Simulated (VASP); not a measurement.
# Al3InAs4 (Amm2) in VASP: notebook

The runs below take Al3InAs4 through single point, relaxation of cell and atoms, with PBE.

Program: VASP 6.6.1. These are calculated values, not measurements. Logs are shortened: lines on timing, memory, paths and dates and some standing lists are left out, and cuts for length are marked.

## Step 1: The cell of the first run

Symmetry: Amm2, No. 38, orthorhombic system. Conventional cell: a = 4.127 Å, b = 8.259 Å, c = 11.677 Å, α = 90.00°, β = 90.00°, γ = 90.00°. Al (site symmetry mm2) has 4 As at 2.49 to 2.53 Å within 3.3 Å. Within 3.2 Å of Al (site symmetry m) lie 4 As at 2.46 to 2.53 Å. In (site symmetry mm2) has 4 As at 2.61 to 2.63 Å within 3.4 Å. As (site symmetry m) has 3 Al at 2.49 Å and 1 In at 2.63 Å within 3.3 Å. Within 3.2 Å of As (site symmetry mm2) lie 2 Al at 2.46 Å and 2 In at 2.61 Å. As (site symmetry mm2) has 4 Al at 2.53 Å within 3.3 Å.

## Step 2: Single point, PBE

File INCAR:

```
PREC     = Accurate       # precision mode
ENCUT    = 520            # plane-wave cutoff, eV
EDIFF    = 1E-6           # SCF threshold, eV
ISMEAR   = 0              # smearing method
SIGMA    = 0.02           # smearing width, eV
LREAL    = F              # projectors in reciprocal space
LASPH    = T              # aspherical terms in the spheres
NELM     = 80             # most SCF steps
ALGO     = Normal         # electronic algorithm
ISIF     = 2              # what is computed and relaxed
LWAVE    = F              # write WAVECAR
LCHARG   = T              # write CHGCAR
GGA      = PE             # functional
LELF     = T              # ELF
LVHAR    = T            
NBANDS   = 31             # bands
```

File KPOINTS:

```
regular mesh
0
Gamma
  8 4 4
```

File POSCAR:

```
Al3InAs4
1.0
    4.1269293432      0.0000000000      0.0000000000
    0.0000000000      4.1296908240      5.8385457507
    0.0000000000     -4.1296908240      5.8385457507
Al In As
3 1 4
Direct
    0.0000000000      1.0000502251      1.0000502251
    0.5000000000      0.5005479424      0.9991985286
    0.5000000000      0.9991985286      0.5005479424
    0.0000000000      0.5007006378      0.5007006378
    0.0000000000      0.8911227425      0.3697221394
    0.5000000000      0.3635939016      0.3635939016
    0.0000000000      0.3697221394      0.8911227425
    0.5000000000      0.8750638826      0.8750638826
```

Potentials or basis: VASP PAW PBE potentials, release 64 (Al, In_d, As).

The run is started by

```sh
$ cat potpaw_PBE.64/Al/POTCAR potpaw_PBE.64/In_d/POTCAR potpaw_PBE.64/As/POTCAR > POTCAR
$ mpirun -np 1 vasp_std > vasp.out
```

OUTCAR:

```text
PREC = Accurate
   ENCUT = 520
   EDIFF = 1E-6
   ISMEAR = 0
   LREAL = F
   LASPH = T
   NELM = 80
   ISIF = 2
   GGA = PE

 ion  position               nearest neighbor table
   1  0.000  0.000  0.000-   5 2.49   7 2.49   8 2.53   8 2.53
   2  0.500  0.501  0.999-   6 2.46   7 2.49   7 2.49   8 2.53
   3  0.500  0.999  0.501-   6 2.46   5 2.49   5 2.49   8 2.53
   4  0.000  0.501  0.501-   6 2.61   6 2.61   7 2.63   5 2.63
   5  0.000  0.891  0.370-   3 2.49   3 2.49   1 2.49   4 2.63
   6  0.500  0.364  0.364-   2 2.46   3 2.46   4 2.61   4 2.61
   7  0.000  0.370  0.891-   2 2.49   2 2.49   1 2.49   4 2.63
   8  0.500  0.875  0.875-   2 2.53   3 2.53   1 2.53   1 2.53

  LATTYP: Found a base centered orthorhombic cell.
 ALAT       =     8.2593816480
 B/A-ratio  =     1.4137973034
 C/A-ratio  =     0.4996656553

  Lattice vectors:

 A1 = (   0.0000000000,   4.1296908240,  -5.8385457507)
 A2 = (   0.0000000000,   4.1296908240,   5.8385457507)
 A3 = (   4.1269293432,   0.0000000000,   0.0000000000)

Analysis of symmetry for initial positions (statically):
=====================================================================
 Subroutine PRICEL returns:
 Original cell was already a primitive cell.

 Routine SETGRP: Setting up the symmetry group for a
 base centered orthorhombic supercell.

 Subroutine GETGRP returns: Found  4 space group operations
 (whereof  4 operations were pure point group operations)
 out of a pool of  8 trial point group operations.

The static configuration has the point symmetry C_2v.

Analysis of symmetry for dynamics (positions and initial velocities):
=====================================================================
 Subroutine PRICEL returns:
 Original cell was already a primitive cell.

 Routine SETGRP: Setting up the symmetry group for a
 base centered orthorhombic supercell.

 Subroutine GETGRP returns: Found  4 space group operations
 (whereof  4 operations were pure point group operations)
 out of a pool of  8 trial point group operations.

The dynamic configuration has the point symmetry C_2v.

 Subroutine INISYM returns: Found  4 space group operations
 (whereof  4 operations are pure point group operations),
 and found     1 'primitive' translations

----------------------------------------------------------------------------------------

                                     Primitive cell

  volume of cell :     199.0120

  direct lattice vectors                    reciprocal lattice vectors
     4.126929343  0.000000000  0.000000000     0.242310909  0.000000000  0.000000000
     0.000000000  4.129690824  5.838545751     0.000000000  0.121074439  0.085637763
     0.000000000 -4.129690824  5.838545751     0.000000000 -0.121074439  0.085637763

  length of vectors
     4.126929343  7.151430821  7.151430821     0.242310909  0.148299853  0.148299853

  position of ions in fractional coordinates (direct lattice)
     0.000000000  0.000050225  0.000050225
     0.500000000  0.500547942  0.999198529
     0.500000000  0.999198529  0.500547942
     0.000000000  0.500700638  0.500700638
     0.000000000  0.891122743  0.369722139
     0.500000000  0.363593902  0.363593902
     0.000000000  0.369722139  0.891122743
     0.500000000  0.875063883  0.875063883

  ion indices of the primitive-cell ions
   primitive index   ion index
                 1           1
                 2           2
                 3           3
                 4           4
                 5           5
                 6           6
                 7           7
                 8           8

----------------------------------------------------------------------------------------

 KPOINTS: regular mesh

Automatic generation of k-mesh.
 Grid dimensions read from file:
 generate k-points for:    8    4    4

 Generating k-lattice:

  Cartesian coordinates                     Fractional coordinates (reciprocal lattice)
     0.030288864  0.000000000  0.000000000     0.125000000  0.000000000  0.000000000
     0.000000000  0.030268610  0.021409441     0.000000000  0.250000000 -0.000000000
     0.000000000 -0.030268610  0.021409441     0.000000000 -0.000000000  0.250000000

  Length of vectors
     0.030288864  0.037074963  0.037074963

  Shift w.r.t. Gamma in fractional coordinates (k-lattice)
     0.000000000  0.000000000  0.000000000

 Subroutine IBZKPT returns following result:
 ===========================================

 Found     35 irreducible k-points:

 Following reciprocal coordinates:
            Coordinates               Weight
  0.000000  0.000000  0.000000      1.000000
  0.125000  0.000000  0.000000      2.000000
  0.250000  0.000000  0.000000      2.000000
  0.375000  0.000000  0.000000      2.000000
  0.500000  0.000000  0.000000      1.000000
  0.000000  0.250000 -0.000000      4.000000
[... 16 lines left out ...]
  0.250000  0.500000  0.250000      8.000000
  0.375000  0.500000  0.250000      8.000000
 [... further k-points ...]
   k-points           NKPTS =     35   k-points in BZ     NKDIM =     35   number of bands    NBANDS=     31
   number of dos      NEDOS =    301   number of ions     NIONS =      8
   total plane-waves  NPLWV =  93312
   dimension x,y,z NGX =    32 NGY =   54 NGZ =   54
   dimension x,y,z NGXF=    64 NGYF=  108 NGZF=  108
   ions per type =               3   1   4
   NGX,Y,Z   is equivalent  to a cutoff of  12.89, 12.55, 12.55 a.u.
   NGXF,Y,Z  is equivalent  to a cutoff of  25.78, 25.11, 25.11 a.u.
 SYSTEM =  unknown system
   PREC   = accura    normal or accurate (medium, high low for compatibility)
   ISTART =      0    job   : 0-new  1-cont  2-samecut
   ICHARG =      2    charge: 1-file 2-atom 10-const
   ISPIN  =      1    spin polarized calculation?
   LNONCOLLINEAR =      F non collinear calculations
   LSORBIT =      F    spin-orbit coupling
   LASPH  =      T    aspherical Exc in radial PAW
   ENCUT  =  520.0 eV  38.22 Ry    6.18 a.u.   7.67 13.30 13.30*2*pi/ulx,y,z
   NELM   =     80;   NELMIN=  2; NELMDL= -5     # of ELM steps
   EDIFF  = 0.1E-05   stopping-criterion for ELM
   LREAL  =      F    real-space projection
   EDIFFG = 0.1E-04   stopping-criterion for IOM
   NSW    =      0    number of steps for IOM
   IBRION =     -1    ionic relax: 0-MD 1-quasi-New 2-CG
   NFREE  =      0    steps in history (QN), initial steepest desc. (CG)
   ISIF   =      2    stress and relaxation
   ISYM   =      2    0-nonsym 1-usesym 2-fastsym
   POTIM  = 0.5000    time-step for ionic-motion
   TEBEG  =    0.0;   TEEND  =   0.0 temperature during run
   PSTRESS=    0.0 pullay stress
   NELECT =      42.0000    total number of electrons
   NUPDOWN=      -1.0000    fix difference up-down
   EMIN   =  10.00;   EMAX   =-10.00  energy-range for DOS
   EFERMI =   0.00;   METHOD = LEGACY
   ISMEAR =     0;   SIGMA  =   0.02  broadening in eV -4-tet -1-fermi 0-gaus
   EFERMI_NEDOS =   21; number of points for ismear=-14 and -15
   IALGO  =     38    algorithm
   IMIX   =      4    mixing-type and parameters
     AMIX     =   0.40;   BMIX     =  1.00
     AMIX_MAG =   1.60;   BMIX_MAG =  1.00
  volume/ion in A,a.u.               =      24.88       167.87
  Fermi-wavevector in a.u.,A,eV,Ry     =   0.974686  1.841890 12.925716  0.950013
  Thomas-Fermi vector in A             =   2.105166
   LORBIT       =      0    0 simple, 1 ext, 2 COOP (PROOUT), +10 PAW based schemes
   GGA     = PE    functional components
   LHFCALC =     F    Hartree Fock is set to
   AEXX    =    0.0000 exact exchange contribution
   IVDW    =     0    specifies the selected vdW correction
   LEPSILON=     F    determine dielectric tensor
   LRPA    =     F    only Hartree local field effects (RPA)
 non-spin polarized calculation
 Gauss-broadening in eV      SIGMA  =   0.02
  energy-cutoff  :      520.00
  volume of cell :      199.01
 maximum number of plane-waves:      5401
 NGX is ok and might be reduce to    32

 number of electron      42.0000002 magnetization

 Free energy of the ion-electron system (eV)
  ---------------------------------------------------
  ext. energy  EPLUGINS =         0.00000000
  ---------------------------------------------------
  free energy    TOTEN  =       -35.74190190 eV

  energy without entropy =      -35.74190190  energy(sigma->0) =      -35.74190190

 E-fermi :   3.9702     XC(G=0):  -8.9081

 val. band max:        3.8724000712   @ k =   0.0000   0.0000   0.0000
 cond. band min:       4.8463307607   @ k =   0.0000   0.0000   0.0000
 fundamental gap:      0.9739306896
 Fermi energy:         3.9701869520

 k-point     1 :       0.0000    0.0000    0.0000
  band No.  band energies     occupation
      1     -10.3211      2.00000
      2     -10.2734      2.00000
      3     -10.2215      2.00000
      4     -10.1469      2.00000
      5     -10.1368      2.00000
      6      -7.9148      2.00000
[... 23 lines left out ...]
     30       8.2261      0.00000
     31       8.3735      0.00000

 k-point     2 :       0.1250    0.0000    0.0000
  band No.  band energies     occupation
      1     -10.3176      2.00000
      2     -10.2719      2.00000
      3     -10.2292      2.00000
      4     -10.1448      2.00000
      5     -10.1401      2.00000
      6      -7.8156      2.00000
[... 23 lines left out ...]
     30       8.1098      0.00000
     31       8.2767      0.00000

 k-point     3 :       0.2500    0.0000    0.0000
  band No.  band energies     occupation
      1     -10.3193      2.00000
      2     -10.2685      2.00000
      3     -10.2374      2.00000
      4     -10.1481      2.00000
      5     -10.1388      2.00000
      6      -7.5328      2.00000
[... 23 lines left out ...]
     30       8.4682      0.00000
     31       9.1278      0.00000

 k-point     4 :       0.3750    0.0000    0.0000
  band No.  band energies     occupation
      1     -10.3346      2.00000
      2     -10.2650      2.00000
      3     -10.2322      2.00000
      4     -10.1560      2.00000
      5     -10.1313      2.00000
      6      -7.1152      2.00000
[... 23 lines left out ...]
     30       9.2220      0.00000
     31       9.5854      0.00000

 k-point     5 :       0.5000    0.0000    0.0000
  band No.  band energies     occupation
      1     -10.3432      2.00000
      2     -10.2636      2.00000
      3     -10.2280      2.00000
      4     -10.1593      2.00000
      5     -10.1277      2.00000
      6      -6.6814      2.00000
[... 23 lines left out ...]
     30       9.1176      0.00000
     31       9.1698      0.00000
[... 542 lines left out ...]
     30       9.0808      0.00000
     31       9.1901      0.00000

 k-point    22 :       0.1250    0.5000    0.2500
  band No.  band energies     occupation
      1     -10.3207      2.00000
      2     -10.2701      2.00000
      3     -10.2289      2.00000
      4     -10.1446      2.00000
      5     -10.1402      2.00000
      6      -7.3146      2.00000
[... 23 lines left out ...]
     30       8.8646      0.00000
     31       8.9854      0.00000

 k-point    23 :       0.2500    0.5000    0.2500
  band No.  band energies     occupation
      1     -10.3220      2.00000
      2     -10.2670      2.00000
      3     -10.2367      2.00000
      4     -10.1483      2.00000
      5     -10.1385      2.00000
      6      -7.0834      2.00000
[... 23 lines left out ...]
     30       8.7054      0.00000
     31       9.1174      0.00000

 k-point    24 :       0.3750    0.5000    0.2500
  band No.  band energies     occupation
      1     -10.3363      2.00000
      2     -10.2639      2.00000
      3     -10.2318      2.00000
      4     -10.1563      2.00000
      5     -10.1309      2.00000
      6      -6.7802      2.00000
[... 23 lines left out ...]
     30       8.9238      0.00000
     31       9.3602      0.00000

 [... further k-points ...]
[... 5 lines left out ...]
  --------------------------------------------------------------------------------------
  -------------------------------------------------------------------------------------
  Total        0.1347395      0.1619879      0.1551790      0.0000000      0.0000000      0.0000000
  in kB        1.0847411      1.3041087      1.2492928      0.0000000      0.0000000      0.0000000
  external PRESSURE =       1.2127142 kB  Pullay stress =       0.0000000 kB

 VOLUME and BASIS-vectors are now :
 -----------------------------------------------------------------------------
  energy-cutoff  :      520.00
  volume of cell :      199.01
      direct lattice vectors                 reciprocal lattice vectors
     4.126929343  0.000000000  0.000000000     0.242310909  0.000000000  0.000000000
     0.000000000  4.129690824  5.838545751     0.000000000  0.121074439  0.085637763
     0.000000000 -4.129690824  5.838545751     0.000000000 -0.121074439  0.085637763

 POSITION                                       TOTAL-FORCE (eV/Angst)
 -----------------------------------------------------------------------------------
      0.00000      0.00000      0.00059         0.000000      0.000000     -0.007745
      2.06346     -2.05927      8.75634         0.000000      0.000550     -0.001348
      2.06346      2.05927      8.75634         0.000000     -0.000550     -0.001348
      0.00000      0.00000      5.84673         0.000000      0.000000     -0.002864
      0.00000      2.15322      7.36150         0.000000     -0.002750      0.001035
      2.06346      0.00000      4.24572         0.000000      0.000000      0.007954
      0.00000     -2.15322      7.36150         0.000000      0.002750      0.001035
      2.06346      0.00000     10.21820         0.000000      0.000000      0.003282
 -----------------------------------------------------------------------------------
    total drift:                               -0.000000      0.000000     -0.000211

  FREE ENERGIE OF THE ION-ELECTRON SYSTEM (eV)
  ---------------------------------------------------
  free  energy   TOTEN  =       -35.7419019044 eV

  energy  without entropy=      -35.7419019044  energy(sigma->0) =      -35.74190190
```

It took 2.5 min on 1 thread of Intel Xeon 6975P-C (Granite Rapids), shared host; peak memory 0.41 GiB.

Results:

```
Free energy            : -35.7419 eV
Pressure               : 0.1 GPa
Largest force          : 0.008 eV/Å
Band gap on the k mesh : 0.97 eV
```

Forces in eV/Å, atoms in the order of the input:
```
Al   0.000  0.000 -0.008
Al   0.000  0.001 -0.001
Al   0.000 -0.001 -0.001
In   0.000  0.000 -0.003
As   0.000 -0.003  0.001
As   0.000  0.000  0.008
As   0.000  0.003  0.001
As   0.000  0.000  0.003
```

Levels at points of the mesh, in eV from the valence-band top:
| k point | band 19 | band 20 | band 21 | band 22 | band 23 | band 24 |
| --- | --- | --- | --- | --- | --- | --- |
| (0.00, 0.00, 0.00) | -0.18 | -0.14 | 0.00 | 0.97 | 1.26 | 1.62 |
| (0.50, 0.00, 0.00) | -2.69 | -1.23 | -0.88 | 2.77 | 3.09 | 4.12 |
| (0.00, 0.50, 0.00) | -0.83 | -0.46 | -0.33 | 1.81 | 2.02 | 2.16 |
| (0.50, 0.50, 0.00) | -1.85 | -1.68 | -1.44 | 2.14 | 2.15 | 2.32 |
| (0.00, 0.50, 0.50) | -1.25 | -1.23 | -0.70 | 2.20 | 2.34 | 2.78 |
| (0.50, 0.50, 0.50) | -0.99 | -0.89 | -0.78 | 1.25 | 1.36 | 1.40 |

Caveat: spin-orbit coupling is left out, which moves the levels of the heavy elements. A k mesh can miss the band edges.

## Step 3: Relaxation of cell and atoms, PBE

This run uses another cell than the first one, of 20.98 Å³/atom.

File INCAR:

```
ALGO = Normal
EDIFF = 1E-6
EDIFFG = -0.04
ENCUT = 600
GGA = PE
IBRION = 2
ISIF = 3
ISMEAR = 0
LASPH = True
LCHARG = False
LREAL = False
LWAVE = False
NELM = 100
NSW = 90
PREC = Accurate
SIGMA = 0.1
```

File KPOINTS:

```
k-points
0
Gamma
  4 4 4
```

File POSCAR:

```
Al3InAs4
1.0
    3.9005255000      0.0000000000      0.0000000000
    0.0000000000      3.9005255000      5.5161760600
    0.0000000000     -3.9005255000      5.5161760600
Al In As
3 1 4
Direct
    0.0000000000      0.0000000000      0.0000000000
    0.5000000000      0.5000000000      0.0000000000
    0.5000000000      0.0000000000      0.5000000000
    0.0000000000      0.5000000000      0.5000000000
    0.0000000000      0.8750000000      0.3750000000
    0.5000000000      0.3750000000      0.3750000000
    0.0000000000      0.3750000000      0.8750000000
    0.5000000000      0.8750000000      0.8750000000
```

Potentials or basis: VASP PAW PBE potentials, release 64 (Al, In_d, As).

The run is started by

```sh
$ cat potpaw_PBE.64/Al/POTCAR potpaw_PBE.64/In_d/POTCAR potpaw_PBE.64/As/POTCAR > POTCAR
$ mpirun -np 1 vasp_std > vasp.out
```

It took 4.8 min on 1 thread of Intel Xeon 6975P-C (Granite Rapids), shared host; peak memory 0.36 GiB.

Results (log left out):

| Quantity | Value |
| --- | --- |
| Free energy | -35.6639 eV |
| Relaxed volume | 24.99 Å³/atom |
| Relaxed cell | a = 4.151 Å, b = 7.144 Å, c = 7.144 Å, α = 70.73°, β = 90.00°, γ = 90.00° |
| Space group after relaxing (to 0.1 Å) | Amm2 (No. 38) |
| Energy gained by relaxing | 216.5 meV/atom |
| Ionic steps | 7 |
| Pressure after relaxing | -0.1 GPa |
| Largest force after relaxing | 0.029 eV/Å |
| Band gap on the k mesh | 0.97 eV |

Forces on the atoms (eV/Å):
```
Al   0.000  0.000 -0.004
Al   0.000  0.028  0.008
Al   0.000 -0.028  0.008
In   0.000  0.000  0.022
As   0.000 -0.010 -0.020
As   0.000  0.000  0.011
As   0.000  0.010 -0.020
As   0.000  0.000 -0.006
```

Stress tensor (GPa, compression positive):
```
-0.06  0.00  0.00
 0.00 -0.18  0.00
 0.00  0.00 -0.19
```

Step by step:
```tsv
step	energy change (eV)	largest force (eV/Å)	pressure (GPa)	volume (Å³)
1	0.0000	2.4732	16.77	167.85
2	-1.1504	0.0499	-5.98	227.04
3	-1.6938	0.5731	-0.51	201.63
4	-1.6937	0.5970	-0.30	200.92
5	-1.7222	0.2798	0.03	199.60
6	-1.7301	0.0948	0.35	198.46
7	-1.7321	0.0291	-0.15	199.96
```

Final structure:
```
CELL_PARAMETERS angstrom
4.15063 0.00000 0.00000
0.00000 4.13464 5.82581
0.00000 -4.13464 5.82581
ATOMIC_POSITIONS crystal
Al 0.00000 0.99981 0.99981
Al 0.50000 0.49991 0.99937
Al 0.50000 0.99937 0.49991
In 0.00000 0.50043 0.50043
As 0.00000 0.89169 0.36992
As 0.50000 0.36375 0.36375
As 0.00000 0.36992 0.89169
As 0.50000 0.87512 0.87512
```

Levels at points of the mesh, in eV from the valence-band top:
```
           k point  band 18  band 19  band 20  band 21  band 22  band 23  band 24  band 25
(0.00, 0.00, 0.00)    -0.89    -0.14    -0.10     0.00     0.97     1.27     1.63     1.64
(0.50, 0.00, 0.00)    -2.81    -2.64    -1.19    -0.84     2.80     3.11     4.19     4.21
(0.00, 0.50, 0.00)    -0.83    -0.77    -0.41    -0.33     1.81     2.01     2.14     2.53
(0.50, 0.50, 0.00)    -1.81    -1.79    -1.63    -1.39     2.19     2.20     2.36     2.71
(0.00, 0.50, 0.50)    -1.44    -1.23    -1.20    -0.71     2.21     2.34     2.74     3.04
(0.50, 0.50, 0.50)    -1.16    -0.94    -0.83    -0.74     1.29     1.39     1.44     1.75
```

Caveat: the volume moved by over 15 % at a fixed basis, so the end points are rough; spin-orbit coupling is left out, which moves the levels of the heavy elements.
